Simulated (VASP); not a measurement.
# Co (P6_3/mmc) in VASP: notebook

The runs below take Co through single point, with BLYP+D4, PBE, LDA.

Program: VASP 6.6.1. These are calculated values, not measurements. Logs are shortened: lines on timing, memory, paths and dates and some standing lists are left out, and cuts for length are marked.

### Step 1. The cell of the first run

The structure is hexagonal, space group P6_3/mmc (No. 194). The conventional cell has a = 2.486 Å, b = 2.486 Å, c = 4.004 Å, α = 90.00°, β = 90.00°, γ = 120.00°. Co (site symmetry -6m2) has 12 Co at 2.46 to 2.49 Å within 3.3 Å.

### Step 2. Single point, BLYP+D4, collinear spin, ferromagnetic start

INCAR

```
PREC     = Accurate       # precision mode
ENCUT    = 690            # plane-wave cutoff, eV
EDIFF    = 1E-6           # SCF threshold, eV
ISMEAR   = -1             # smearing method
SIGMA    = 0.05           # smearing width, eV
LREAL    = F              # projectors in reciprocal space
LASPH    = T              # aspherical terms in the spheres
NELM     = 200            # most SCF steps
ALGO     = Normal         # electronic algorithm
ISIF     = 2              # what is computed and relaxed
LWAVE    = F              # write WAVECAR
LCHARG   = F              # write CHGCAR
ISPIN    = 2              # spin polarisation
MAGMOM   = 2 2            # initial moments
LORBIT   = 11             # projections on sites
LMAXMIX  = 4              # l up to which the mixer works
GGA      = B5             # functional
ALDAX    = 1.0          
AGGAX    = 1.0          
AGGAC    = 1.0          
ALDAC    = 0.0          
IVDW     = 13             # dispersion correction
VDW_S6   = 1.0          
VDW_S8   = 2.34076671   
VDW_A1   = 0.44488865   
VDW_A2   = 4.0933009    
NBANDS   = 28             # bands
GGA_COMPAT= F
```

KPOINTS

```
Automatic mesh
0
Gamma
  12 12 7
```

POSCAR

```
Co
1.0
    2.4858741758      0.0000000000      0.0000000000
   -1.2429370879      2.1528301868      0.0000000000
    0.0000000000      0.0000000000      4.0043195751
Co
2
Direct
    0.6666666667      0.3333333333      0.7500000000
    0.3333333333      0.6666666667      0.2500000000
```

Potentials or basis: VASP PAW PBE potentials, release 64 (Co_sv).

Run with:

```bash
$ cat potpaw_PBE.64/Co_sv/POTCAR > POTCAR
$ mpirun -np 1 vasp_std > vasp.out
```

OUTCAR:

```text
PREC = Accurate
   ENCUT = 690
   EDIFF = 1E-6
   ISMEAR = -1
   LREAL = F
   LASPH = T
   NELM = 200
   ISIF = 2
   ISPIN = 2
   LORBIT = 11
   GGA = B5
   IVDW = 13

 ion  position               nearest neighbor table
   1  0.667  0.333  0.750-   2 2.46   2 2.46   2 2.46   2 2.46   2 2.46   2 2.46
   2  0.333  0.667  0.250-   1 2.46   1 2.46   1 2.46   1 2.46   1 2.46   1 2.46

  LATTYP: Found a hexagonal cell.
 ALAT       =     2.4858741758
 C/A-ratio  =     1.6108295480

  Lattice vectors:

 A1 = (   2.4858741758,   0.0000000000,   0.0000000000)
 A2 = (  -1.2429370879,   2.1528301868,   0.0000000000)
 A3 = (   0.0000000000,   0.0000000000,   4.0043195751)

Analysis of symmetry for initial positions (statically):
=====================================================================
 Subroutine PRICEL returns:
 Original cell was already a primitive cell.

 Routine SETGRP: Setting up the symmetry group for a
 hexagonal supercell.

 Subroutine GETGRP returns: Found 24 space group operations
 (whereof 12 operations were pure point group operations)
 out of a pool of 24 trial point group operations.

The static configuration has the point symmetry D_3d.
 The point group associated with its full space group is D_6h.

Analysis of symmetry for dynamics (positions and initial velocities):
=====================================================================
 Subroutine PRICEL returns:
 Original cell was already a primitive cell.

 Routine SETGRP: Setting up the symmetry group for a
 hexagonal supercell.

 Subroutine GETGRP returns: Found 24 space group operations
 (whereof 12 operations were pure point group operations)
 out of a pool of 24 trial point group operations.

The dynamic configuration has the point symmetry D_3d.
 The point group associated with its full space group is D_6h.

Analysis of structural, dynamic, and magnetic symmetry:
=====================================================================
 Subroutine PRICEL returns:
 Original cell was already a primitive cell.

 Routine SETGRP: Setting up the symmetry group for a
 hexagonal supercell.

 Subroutine GETGRP returns: Found 24 space group operations
 (whereof 12 operations were pure point group operations)
 out of a pool of 24 trial point group operations.

The overall configuration has the point symmetry D_3d.
 The point group associated with its full space group is D_6h.

 Subroutine INISYM returns: Found 24 space group operations
 (whereof 12 operations are pure point group operations),
 and found     1 'primitive' translations

----------------------------------------------------------------------------------------

                                     Primitive cell

  volume of cell :      21.4298

  direct lattice vectors                    reciprocal lattice vectors
     2.485874176  0.000000000  0.000000000     0.402272975  0.232252410  0.000000000
    -1.242937088  2.152830187  0.000000000     0.000000000  0.464504821  0.000000000
     0.000000000  0.000000000  4.004319575     0.000000000  0.000000000  0.249730318

  length of vectors
     2.485874176  2.485874176  4.004319575     0.464504821  0.464504821  0.249730318

  position of ions in fractional coordinates (direct lattice)
     0.666666667  0.333333333  0.750000000
     0.333333333  0.666666667  0.250000000

  ion indices of the primitive-cell ions
   primitive index   ion index
                 1           1
                 2           2

----------------------------------------------------------------------------------------

 KPOINTS: Automatic mesh

Automatic generation of k-mesh.
 Grid dimensions read from file:
 generate k-points for:   12   12    7

 Generating k-lattice:

  Cartesian coordinates                     Fractional coordinates (reciprocal lattice)
     0.033522748  0.019354368  0.000000000     0.083333333  0.000000000  0.000000000
     0.000000000  0.038708735  0.000000000     0.000000000  0.083333333  0.000000000
     0.000000000  0.000000000  0.035675760     0.000000000  0.000000000  0.142857143

  Length of vectors
     0.038708735  0.038708735  0.035675760

  Shift w.r.t. Gamma in fractional coordinates (k-lattice)
     0.000000000  0.000000000  0.000000000

 Subroutine IBZKPT returns following result:
 ===========================================

 Found     76 irreducible k-points:

 Following reciprocal coordinates:
            Coordinates               Weight
  0.000000  0.000000  0.000000      1.000000
  0.083333  0.000000  0.000000      6.000000
  0.166667 -0.000000  0.000000      6.000000
  0.250000 -0.000000  0.000000      6.000000
  0.333333  0.000000  0.000000      6.000000
  0.416667 -0.000000  0.000000      6.000000
[... 16 lines left out ...]
  0.250000 -0.000000  0.142857     12.000000
  0.333333  0.000000  0.142857     12.000000
 [... further k-points ...]
   k-points           NKPTS =     76   k-points in BZ     NKDIM =     76   number of bands    NBANDS=     28
   number of dos      NEDOS =    301   number of ions     NIONS =      2
   total plane-waves  NPLWV =  20736
   dimension x,y,z NGX =    24 NGY =   24 NGZ =   36
   dimension x,y,z NGXF=    48 NGYF=   48 NGZF=   72
   ions per type =               2
   NGX,Y,Z   is equivalent  to a cutoff of  16.05, 16.05, 14.95 a.u.
   NGXF,Y,Z  is equivalent  to a cutoff of  32.10, 32.10, 29.89 a.u.
 SYSTEM =  unknown system
   PREC   = accura    normal or accurate (medium, high low for compatibility)
   ISTART =      0    job   : 0-new  1-cont  2-samecut
   ICHARG =      2    charge: 1-file 2-atom 10-const
   ISPIN  =      2    spin polarized calculation?
   LNONCOLLINEAR =      F non collinear calculations
   LSORBIT =      F    spin-orbit coupling
   LASPH  =      T    aspherical Exc in radial PAW
   ENCUT  =  690.0 eV  50.71 Ry    7.12 a.u.   5.32  5.32  8.58*2*pi/ulx,y,z
   NELM   =    200;   NELMIN=  2; NELMDL= -5     # of ELM steps
   EDIFF  = 0.1E-05   stopping-criterion for ELM
   LREAL  =      F    real-space projection
   EDIFFG = 0.1E-04   stopping-criterion for IOM
   NSW    =      0    number of steps for IOM
   IBRION =     -1    ionic relax: 0-MD 1-quasi-New 2-CG
   NFREE  =      0    steps in history (QN), initial steepest desc. (CG)
   ISIF   =      2    stress and relaxation
   ISYM   =      2    0-nonsym 1-usesym 2-fastsym
   POTIM  = 0.5000    time-step for ionic-motion
   TEBEG  =    0.0;   TEEND  =   0.0 temperature during run
   PSTRESS=    0.0 pullay stress
   NELECT =      34.0000    total number of electrons
   NUPDOWN=      -1.0000    fix difference up-down
   EMIN   =  10.00;   EMAX   =-10.00  energy-range for DOS
   EFERMI =   0.00;   METHOD = LEGACY
   ISMEAR =    -1;   SIGMA  =   0.05  broadening in eV -4-tet -1-fermi 0-gaus
   EFERMI_NEDOS =   21; number of points for ismear=-14 and -15
   IALGO  =     38    algorithm
   IMIX   =      4    mixing-type and parameters
     AMIX     =   0.40;   BMIX     =  1.00
     AMIX_MAG =   1.60;   BMIX_MAG =  1.00
  volume/ion in A,a.u.               =      10.71        72.31
  Fermi-wavevector in a.u.,A,eV,Ry     =   1.909393  3.608229 49.603854  3.645780
  Thomas-Fermi vector in A             =   2.946467
   LORBIT       =     11    0 simple, 1 ext, 2 COOP (PROOUT), +10 PAW based schemes
   GGA     = B5    functional components
   LHFCALC =     F    Hartree Fock is set to
   AEXX    =    0.0000 exact exchange contribution
   IVDW    =    13    specifies the selected vdW correction
   LEPSILON=     F    determine dielectric tensor
   LRPA    =     F    only Hartree local field effects (RPA)
 spin polarized calculation
  energy-cutoff  :      690.00
  volume of cell :       21.43
 maximum number of plane-waves:       899
 NGX is ok and might be reduce to    24

 number of electron      34.0000014 magnetization       3.1468223

 Free energy of the ion-electron system (eV)
  ---------------------------------------------------
  ext. energy  EPLUGINS =         0.00000000
  ---------------------------------------------------
  free energy    TOTEN  =       -12.19533916 eV

  energy without entropy =      -12.17915337  energy(sigma->0) =      -12.18724627

 E-fermi :  12.6428     XC(G=0): -13.4028

 val. band max:       12.6229985203   @ k =   0.3333   0.2500   0.4286
 cond. band min:      12.6534164962   @ k =   0.4167   0.0833   0.4286
 fundamental gap:      0.0304179759
 Fermi energy:        12.6427617701

 spin component 1

 k-point     1 :       0.0000    0.0000    0.0000
  band No.  band energies     occupation
      1     -82.9236      1.00000
      2     -82.8612      1.00000
      3     -46.5748      1.00000
      4     -46.2788      1.00000
      5     -46.2788      1.00000
      6     -46.2272      1.00000
[... 20 lines left out ...]
     27      38.6353      0.00000
     28      38.6353      0.00000
[... 683 lines left out ...]
 k-point    24 :       0.3333    0.0000    0.1429
  band No.  band energies     occupation
      1     -82.8810      1.00000
      2     -82.8487      1.00000
      3     -46.4989      1.00000
      4     -46.4355      1.00000
      5     -46.4162      1.00000
      6     -46.3329      1.00000
[... 20 lines left out ...]
     27      36.0795      0.00000
     28      37.4451      0.00000

 [... further k-points ...]

 spin component 2

 k-point     1 :       0.0000    0.0000    0.0000
  band No.  band energies     occupation
      1     -80.9187      1.00000
      2     -80.8518      1.00000
      3     -44.6501      1.00000
      4     -44.3326      1.00000
      5     -44.3326      1.00000
      6     -44.2772      1.00000
[... 20 lines left out ...]
     27      39.0100      0.00000
     28      39.0100      0.00000
[... 683 lines left out ...]
 k-point    24 :       0.3333    0.0000    0.1429
  band No.  band energies     occupation
      1     -80.8729      1.00000
      2     -80.8383      1.00000
      3     -44.5698      1.00000
      4     -44.5023      1.00000
      5     -44.4809      1.00000
      6     -44.3912      1.00000
[... 20 lines left out ...]
     27      36.1950      0.00000
     28      37.8225      0.00000

 [... further k-points ...]

------------------------ aborting loop because EDIFF is reached ----------------------------------------

  DFT-D4 for vdW energy calculation

  Edisp (eV):   -1.67785

  FORCE on cell =-STRESS in cart. coord.  units (eV):
  Direction    XX          YY          ZZ          XY          YZ          ZX
  --------------------------------------------------------------------------------------
  -------------------------------------------------------------------------------------
  Total      -0.13698    -0.13698    -0.13223     0.00000     0.00000     0.00000
  in kB     -10.24092   -10.24092    -9.88607     0.00000     0.00000     0.00000
  external pressure =      -10.12 kB  Pullay stress =        0.00 kB

 VOLUME and BASIS-vectors are now :
 -----------------------------------------------------------------------------
  energy-cutoff  :      690.00
  volume of cell :       21.43
      direct lattice vectors                 reciprocal lattice vectors
     2.485874176  0.000000000  0.000000000     0.402272975  0.232252410  0.000000000
    -1.242937088  2.152830187  0.000000000     0.000000000  0.464504821  0.000000000
     0.000000000  0.000000000  4.004319575     0.000000000  0.000000000  0.249730318

 POSITION                                       TOTAL-FORCE (eV/Angst)
 -----------------------------------------------------------------------------------
      1.24294      0.71761      3.00324         0.000000     -0.000000      0.000000
     -0.00000      1.43522      1.00108        -0.000000      0.000000      0.000000
 -----------------------------------------------------------------------------------
    total drift:                               -0.000000      0.000000     -0.000000

  FREE ENERGIE OF THE ION-ELECTRON SYSTEM (eV)
  ---------------------------------------------------
  free  energy   TOTEN  =       -13.8731891853 eV

  energy  without entropy=      -13.8570033910  energy(sigma->0) =      -13.86509629

 total charge

# of ion       s       p       d       tot
------------------------------------------
    1        2.252   6.117   6.755  15.123
    2        2.252   6.117   6.755  15.123
--------------------------------------------------
tot          4.503  12.234  13.509  30.247

 magnetization (x)

# of ion       s       p       d       tot
------------------------------------------
    1       -0.005  -0.013   1.649   1.630
    2       -0.005  -0.013   1.649   1.630
--------------------------------------------------
tot         -0.011  -0.026   3.298   3.261
```

Wall time 92 s (1 thread of Intel Xeon Platinum 8488C (Sapphire Rapids), shared host); peak memory 0.22 GiB.

Results:

| Item | Value |
| --- | --- |
| Free energy | -13.8732 eV |
| Pressure | -1.0 GPa |
| Net moment | 3.15 μB per cell |
| Site moments | Co +1.63 μB |
| Valence electrons inside the program's atomic spheres | Co 15.12 |
| Dispersion energy per atom | -0.839 eV |

Caveat: the PAW data sets were made with another functional, which shifts forces and pressure a little.

### Step 3. Single point, PBE, collinear spin, ferromagnetic start

This run uses another cell than the first one, of 9.81 Å³/atom.

INCAR

```
ALGO = Normal
EDIFF = 1E-6
ENCUT = 690
GGA = PE
GGA_COMPAT = False
ISIF = 2
ISMEAR = -1
ISPIN = 2
LASPH = True
LCHARG = False
LMAXMIX = 4
LORBIT = 11
LREAL = False
LWAVE = False
MAGMOM = 2 2
NBANDS = 28
NELM = 200
PREC = Accurate
SIGMA = 0.05
```

KPOINTS

```
k-points
0
Gamma
  11 11 6
```

POSCAR

```
Co
1.0
    2.3731199071      0.0000000000      0.0000000000
   -1.1865599535      2.0551821257      0.0000000000
    0.0000000000      0.0000000000      4.0211440800
Co
2
Direct
    0.6666666667      0.3333333333      0.7500000000
    0.3333333333      0.6666666667      0.2500000000
```

Potentials or basis: VASP PAW PBE potentials, release 64 (Co_sv).

Run with:

```bash
$ cat potpaw_PBE.64/Co_sv/POTCAR > POTCAR
$ mpirun -np 1 vasp_std > vasp.out
```

Run time: 2.9 min. Hardware: 1 thread of AMD EPYC 7R43 (Zen 3), shared host; peak memory 0.16 GiB.

The run converged. Its results:

| Item | Value |
| --- | --- |
| Free energy | -14.0605 eV |
| Pressure | 26.4 GPa |
| Net moment | 3.10 μB per cell |
| Site moments | Co +1.61 μB |
| Valence electrons inside the program's atomic spheres | Co 15.15 |

Stress tensor (GPa, compression positive):
```
33.50  0.00  0.00
 0.00 33.50  0.00
 0.00  0.00 12.10
```

Levels at points of the mesh, in eV from the Fermi level:
Spin up:
| k point | band 16 | band 17 | band 18 | band 19 | band 20 | band 21 | band 22 | band 23 |
| --- | --- | --- | --- | --- | --- | --- | --- | --- |
| (0.00, 0.00, 0.00) | -1.81 | -1.81 | -0.79 | -0.71 | -0.71 | 6.55 | 23.29 | 24.93 |
| (0.00, 0.00, 0.50) | -2.77 | -1.06 | -1.06 | -1.06 | -1.06 | 14.88 | 14.88 | 24.03 |
Spin down:
| k point | band 11 | band 12 | band 13 | band 14 | band 15 | band 16 | band 17 | band 18 | band 19 | band 20 |
| --- | --- | --- | --- | --- | --- | --- | --- | --- | --- | --- |
| (0.00, 0.00, 0.00) | -1.53 | -1.17 | -1.17 | -0.83 | -0.81 | -0.81 | -0.05 | -0.05 | 1.16 | 1.16 |
| (0.00, 0.00, 0.50) | -2.07 | -2.07 | -1.18 | -1.18 | -1.18 | -1.18 | 0.77 | 0.77 | 0.77 | 0.77 |

Caveat: the stress differs along the axes, from 12 to 34 GPa.

(Part 1 of 2 ends here.)
